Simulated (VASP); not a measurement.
# NbSe2I (P-3m1) in VASP: single point with PBE

Aim: the single point of NbSe2I with PBE.

Everything below comes from runs of VASP 6.6.1. Logs are shortened: lines on timing, memory, paths and dates and some standing lists are left out, and cuts for length are marked.

### Step 1. The cell of the first run

It takes space group P-3m1 (No. 164, trigonal). The conventional cell has a = 3.417 Å, b = 3.417 Å, c = 10.931 Å, α = 90.00°, β = 90.00°, γ = 120.00°. Nb (site symmetry -3m) has 6 Se at 2.61 Å and 6 Nb at 3.42 Å within 3.5 Å. Within 3.5 Å of Se (site symmetry 3m) lie 3 Nb at 2.61 Å and 6 Se at 3.42 Å. Within 4.5 Å of I (site symmetry -3m) lie 6 I at 3.42 Å and 6 Se at 4.24 Å.

The cell was generated, and may not be a known phase.

### Step 2. Single point, PBE

The input, INCAR:

```
SYSTEM = NbSe2I
  ALGO = Normal
  EDIFF = 1E-6
  ENCUT = 500
  GGA = PE
  GGA_COMPAT = .FALSE.
  ISIF = 2
  ISMEAR = 0
  LASPH = .TRUE.
  LCHARG = .FALSE.
  LREAL = .FALSE.
  LWAVE = .FALSE.
  NBANDS = 24
  NELM = 120
  PREC = Accurate
  SIGMA = 0.1
```

The input, KPOINTS:

```
k-points
0
G
  6 6 2
  0 0 0
```

The input, POSCAR:

```
NbSe2I
1.0
    3.4172377768      0.0000000000      0.0000000000
   -1.7086188884      2.9594147255      0.0000000000
    0.0000000000      0.0000000000     10.9311835108
Nb Se I
1 2 1
Direct
    0.0000000000      0.0000000000      0.0000000000
    0.3333333333      0.6666666667      0.1565452564
    0.6666666667      0.3333333333      0.8434547436
    0.0000000000      0.0000000000      0.5000000000
```

Potentials or basis: VASP PAW PBE potentials, release 64 (Nb_sv, Se, I).

Run with:

```
$ cat potpaw_PBE.64/Nb_sv/POTCAR potpaw_PBE.64/Se/POTCAR potpaw_PBE.64/I/POTCAR > POTCAR
$ mpirun -np 1 vasp_std > vasp.out
```

OUTCAR:

```text
SYSTEM = NbSe2I
   EDIFF = 1E-6
   ENCUT = 500
   GGA = PE
   ISIF = 2
   ISMEAR = 0
   LASPH = .TRUE.
   LREAL = .FALSE.
   NELM = 120
   PREC = Accurate

 ion  position               nearest neighbor table
   1  0.000  0.000  0.000-   2 2.61   3 2.61   3 2.61   2 2.61   3 2.61   2 2.61
   2  0.333  0.667  0.157-   1 2.61   1 2.61   1 2.61
   3  0.667  0.333  0.843-   1 2.61   1 2.61   1 2.61
   4  0.000  0.000  0.500-

  LATTYP: Found a hexagonal cell.
 ALAT       =     3.4172377768
 C/A-ratio  =     3.1988360848

  Lattice vectors:

 A1 = (   3.4172377768,   0.0000000000,   0.0000000000)
 A2 = (  -1.7086188884,   2.9594147255,   0.0000000000)
 A3 = (   0.0000000000,   0.0000000000,  10.9311835108)

Analysis of symmetry for initial positions (statically):
=====================================================================
 Subroutine PRICEL returns:
 Original cell was already a primitive cell.

 Routine SETGRP: Setting up the symmetry group for a
 hexagonal supercell.

 Subroutine GETGRP returns: Found 12 space group operations
 (whereof 12 operations were pure point group operations)
 out of a pool of 24 trial point group operations.

The static configuration has the point symmetry D_3d.

Analysis of symmetry for dynamics (positions and initial velocities):
=====================================================================
 Subroutine PRICEL returns:
 Original cell was already a primitive cell.

 Routine SETGRP: Setting up the symmetry group for a
 hexagonal supercell.

 Subroutine GETGRP returns: Found 12 space group operations
 (whereof 12 operations were pure point group operations)
 out of a pool of 24 trial point group operations.

The dynamic configuration has the point symmetry D_3d.

 Subroutine INISYM returns: Found 12 space group operations
 (whereof 12 operations are pure point group operations),
 and found     1 'primitive' translations

----------------------------------------------------------------------------------------

                                     Primitive cell

  volume of cell :     110.5473

  direct lattice vectors                    reciprocal lattice vectors
     3.417237777  0.000000000  0.000000000     0.292634012  0.168952326  0.000000000
    -1.708618888  2.959414725  0.000000000     0.000000000  0.337904651  0.000000000
     0.000000000  0.000000000 10.931183511     0.000000000  0.000000000  0.091481403

  length of vectors
     3.417237777  3.417237777 10.931183511     0.337904651  0.337904651  0.091481403

  position of ions in fractional coordinates (direct lattice)
     0.000000000  0.000000000  0.000000000
     0.333333333  0.666666667  0.156545256
     0.666666667  0.333333333  0.843454744
     0.000000000  0.000000000  0.500000000

  ion indices of the primitive-cell ions
   primitive index   ion index
                 1           1
                 2           2
                 3           3
                 4           4

----------------------------------------------------------------------------------------

 KPOINTS: k-points

Automatic generation of k-mesh.
 Grid dimensions read from file:
 generate k-points for:    6    6    2

 Generating k-lattice:

  Cartesian coordinates                     Fractional coordinates (reciprocal lattice)
     0.048772335  0.028158721  0.000000000     0.166666667 -0.000000000  0.000000000
     0.000000000  0.056317442  0.000000000     0.000000000  0.166666667  0.000000000
     0.000000000  0.000000000  0.045740701     0.000000000  0.000000000  0.500000000

  Length of vectors
     0.056317442  0.056317442  0.045740701

  Shift w.r.t. Gamma in fractional coordinates (k-lattice)
     0.000000000  0.000000000  0.000000000

 Subroutine IBZKPT returns following result:
 ===========================================

 Found     14 irreducible k-points:

 Following reciprocal coordinates:
            Coordinates               Weight
  0.000000  0.000000  0.000000      1.000000
  0.166667  0.000000  0.000000      6.000000
  0.333333  0.000000  0.000000      6.000000
  0.500000 -0.000000  0.000000      3.000000
  0.166667  0.166667  0.000000      6.000000
  0.333333  0.166667  0.000000     12.000000
  0.333333  0.333333  0.000000      2.000000
  0.000000  0.000000  0.500000      1.000000
  0.166667  0.000000  0.500000      6.000000
  0.333333  0.000000  0.500000      6.000000
  0.500000 -0.000000  0.500000      3.000000
  0.166667  0.166667  0.500000      6.000000
  0.333333  0.166667  0.500000     12.000000
  0.333333  0.333333  0.500000      2.000000
   k-points           NKPTS =     14   k-points in BZ     NKDIM =     14   number of bands    NBANDS=     24
   number of dos      NEDOS =    301   number of ions     NIONS =      4
   total plane-waves  NPLWV =  62720
   dimension x,y,z NGX =    28 NGY =   28 NGZ =   80
   dimension x,y,z NGXF=    56 NGYF=   56 NGZF=  160
   ions per type =               1   2   1
   NGX,Y,Z   is equivalent  to a cutoff of  13.62, 13.62, 12.17 a.u.
   NGXF,Y,Z  is equivalent  to a cutoff of  27.24, 27.24, 24.33 a.u.
 SYSTEM =  NbSe2I
   PREC   = accura    normal or accurate (medium, high low for compatibility)
   ISTART =      0    job   : 0-new  1-cont  2-samecut
   ICHARG =      2    charge: 1-file 2-atom 10-const
   ISPIN  =      1    spin polarized calculation?
   LNONCOLLINEAR =      F non collinear calculations
   LSORBIT =      F    spin-orbit coupling
   LASPH  =      T    aspherical Exc in radial PAW
   ENCUT  =  500.0 eV  36.75 Ry    6.06 a.u.   6.23  6.23 19.93*2*pi/ulx,y,z
   NELM   =    120;   NELMIN=  2; NELMDL= -5     # of ELM steps
   EDIFF  = 0.1E-05   stopping-criterion for ELM
   LREAL  =      F    real-space projection
   EDIFFG = 0.1E-04   stopping-criterion for IOM
   NSW    =      0    number of steps for IOM
   IBRION =     -1    ionic relax: 0-MD 1-quasi-New 2-CG
   NFREE  =      0    steps in history (QN), initial steepest desc. (CG)
   ISIF   =      2    stress and relaxation
   ISYM   =      2    0-nonsym 1-usesym 2-fastsym
   POTIM  = 0.5000    time-step for ionic-motion
   TEBEG  =    0.0;   TEEND  =   0.0 temperature during run
   PSTRESS=    0.0 pullay stress
   NELECT =      32.0000    total number of electrons
   NUPDOWN=      -1.0000    fix difference up-down
   EMIN   =  10.00;   EMAX   =-10.00  energy-range for DOS
   EFERMI =   0.00;   METHOD = LEGACY
   ISMEAR =     0;   SIGMA  =   0.10  broadening in eV -4-tet -1-fermi 0-gaus
   EFERMI_NEDOS =   21; number of points for ismear=-14 and -15
   IALGO  =     38    algorithm
   IMIX   =      4    mixing-type and parameters
     AMIX     =   0.40;   BMIX     =  1.00
     AMIX_MAG =   1.60;   BMIX_MAG =  1.00
  volume/ion in A,a.u.               =      27.64       186.50
  Fermi-wavevector in a.u.,A,eV,Ry     =   1.082951  2.046480 15.956676  1.172783
  Thomas-Fermi vector in A             =   2.219005
   LORBIT       =      0    0 simple, 1 ext, 2 COOP (PROOUT), +10 PAW based schemes
   GGA     = PE    functional components
   LHFCALC =     F    Hartree Fock is set to
   AEXX    =    0.0000 exact exchange contribution
   IVDW    =     0    specifies the selected vdW correction
   LEPSILON=     F    determine dielectric tensor
   LRPA    =     F    only Hartree local field effects (RPA)
 non-spin polarized calculation
 Gauss-broadening in eV      SIGMA  =   0.10
  energy-cutoff  :      500.00
  volume of cell :      110.55
 maximum number of plane-waves:      2836
 NGX is ok and might be reduce to    28

 number of electron      32.0000000 magnetization

 Free energy of the ion-electron system (eV)
  ---------------------------------------------------
  ext. energy  EPLUGINS =         0.00000000
  ---------------------------------------------------
  free energy    TOTEN  =       -20.94714646 eV

  energy without entropy =      -20.92668548  energy(sigma->0) =      -20.93691597

 E-fermi :   4.6034     XC(G=0):  -9.3021

 val. band max:        4.4517173208   @ k =   0.1667   0.1667   0.0000
 cond. band min:       4.6141932772   @ k =   0.5000  -0.0000   0.5000
 fundamental gap:      0.1624759564
 Fermi energy:         4.6033997144

 k-point     1 :       0.0000    0.0000    0.0000
  band No.  band energies     occupation
      1     -51.0517      2.00000
      2     -27.0767      2.00000
      3     -27.0295      2.00000
      4     -27.0295      2.00000
      5      -9.6875      2.00000
      6      -8.8420      2.00000
[... 16 lines left out ...]
     23      10.4754      0.00000
     24      12.5627      0.00000

 k-point     2 :       0.1667    0.0000    0.0000
  band No.  band energies     occupation
      1     -51.0454      2.00000
      2     -27.1019      2.00000
      3     -27.0606      2.00000
      4     -27.0458      2.00000
      5      -9.3515      2.00000
      6      -8.7119      2.00000
[... 16 lines left out ...]
     23      11.9599      0.00000
     24      12.6692      0.00000

 k-point     3 :       0.3333    0.0000    0.0000
  band No.  band energies     occupation
      1     -51.0327      2.00000
      2     -27.2436      2.00000
      3     -27.0783      2.00000
      4     -27.0283      2.00000
      5      -8.6323      2.00000
      6      -8.3494      2.00000
[... 16 lines left out ...]
     23      11.0480      0.00000
     24      11.5566      0.00000
[... 244 lines left out ...]
 k-point    13 :       0.3333    0.1667    0.5000
  band No.  band energies     occupation
      1     -51.0263      2.00000
      2     -27.2766      2.00000
      3     -27.1321      2.00000
      4     -27.0122      2.00000
      5      -8.2902      2.00000
      6      -8.0544      2.00000
[... 16 lines left out ...]
     23      10.8706      0.00000
     24      11.3543      0.00000

 k-point    14 :       0.3333    0.3333    0.5000
  band No.  band energies     occupation
      1     -51.0231      2.00000
      2     -27.2263      2.00000
      3     -27.2263      2.00000
      4     -27.0042      2.00000
      5      -8.0048      2.00000
      6      -8.0048      2.00000
[... 16 lines left out ...]
     23      11.6967      0.00000
     24      11.6967      0.00000

------------------------ aborting loop because EDIFF is reached ----------------------------------------

  FORCE on cell =-STRESS in cart. coord.  units (eV):
  Direction    XX          YY          ZZ          XY          YZ          ZX
  --------------------------------------------------------------------------------------
  -------------------------------------------------------------------------------------
  Total        0.9403395      0.9403395     -0.1049681      0.0000000      0.0000000     -0.0000000
  in kB       13.6284683     13.6284683     -1.5213171      0.0000000      0.0000000     -0.0000000
  external PRESSURE =       8.5785398 kB  Pullay stress =       0.0000000 kB

 VOLUME and BASIS-vectors are now :
 -----------------------------------------------------------------------------
  energy-cutoff  :      500.00
  volume of cell :      110.55
      direct lattice vectors                 reciprocal lattice vectors
     3.417237777  0.000000000  0.000000000     0.292634012  0.168952326  0.000000000
    -1.708618888  2.959414725  0.000000000     0.000000000  0.337904651  0.000000000
     0.000000000  0.000000000 10.931183511     0.000000000  0.000000000  0.091481403

 POSITION                                       TOTAL-FORCE (eV/Angst)
 -----------------------------------------------------------------------------------
      0.00000      0.00000      0.00000        -0.000000      0.000000      0.000000
     -0.00000      1.97294      1.71122         0.000000     -0.000000     -0.061164
      1.70862      0.98647      9.21996        -0.000000      0.000000      0.061164
      0.00000      0.00000      5.46559        -0.000000      0.000000      0.000000
 -----------------------------------------------------------------------------------
    total drift:                               -0.000000     -0.000000     -0.000000

  FREE ENERGIE OF THE ION-ELECTRON SYSTEM (eV)
  ---------------------------------------------------
  free  energy   TOTEN  =       -20.9471464649 eV

  energy  without entropy=      -20.9266854803  energy(sigma->0) =      -20.93691597
```

Run time: 43 s. Hardware: 1 thread of Intel Xeon 8481C, shared host; peak memory 0.25 GiB.

Results:

- Free energy: -20.9471 eV
- Pressure: 0.9 GPa
- Largest force: 0.061 eV/Å
- Band gap on the k mesh: zero (bands 16 and 17 overlap by 0.25 eV)

Forces in eV/Å, atoms in the order of the input:
```
Nb   0.000  0.000  0.000
Se   0.000  0.000 -0.061
Se   0.000  0.000  0.061
I    0.000  0.000  0.000
```

Stress tensor (GPa, compression positive):
```
 1.36  0.00  0.00
 0.00  1.36  0.00
 0.00  0.00 -0.15
```

Caveat: spin-orbit coupling is left out, which moves the levels of the heavy elements; this functional lacks dispersion, which binds layers or chains, so the pressure and a relaxed spacing across them are unreliable.

The gap in the log of VASP goes by the Fermi energy; the results here count the filled bands.